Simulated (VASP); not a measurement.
AlNi3:

```
Ni Al
1.0
     3.52305    0.00000    0.00000
     0.00000    3.52305    0.00000
     0.00000    0.00000    3.52305
Ni Al
3 1
Direct
  0.50000 0.50000 0.00000
  0.50000 0.00000 0.50000
  0.00000 0.50000 0.50000
  0.00000 0.00000 0.00000
```

Program: VASP 6.6.1. Alike in all runs: task single point; potentials or basis VASP PAW PBE potentials, release 64 (Ni, Al); spin collinear, ferromagnetic start; cell as given; k mesh 4 × 4 × 4; cutoff (eV) 520; smearing fermi-dirac 0.05 eV.

Problem. Order these runs on this cell by their pressure, lowest first.
A. level PBEsol-based screened hybrid with 25 % exact exchange; share of exact exchange 0.25; screening parameter 0.207 1/Å
B. level PBE-based screened hybrid with 25 % exact exchange; share of exact exchange 0.25; screening parameter 0.3 1/Å
C. level r2SCANh; share of exact exchange 0.1

Solution. A (-5.8 GPa), C (-2.5 GPa), B (0.3 GPa).

Caveats: all runs use coarse meshes; the moments typed at the start vanished in this run; the PAW data sets were made with another functional, which shifts forces and pressure a little.

Timing: 3 timed runs behind this (inputs of 4 atoms) needed 23 to 34 min of wall time each, on 4 MPI ranks of Intel Xeon Platinum 8375C (Ice Lake) or virtual AMD Turin. Of these: r2SCANh single point, 34 min. Launch command: `mpirun -np 4 vasp_std > vasp.out`. The hosts were shared with other jobs.
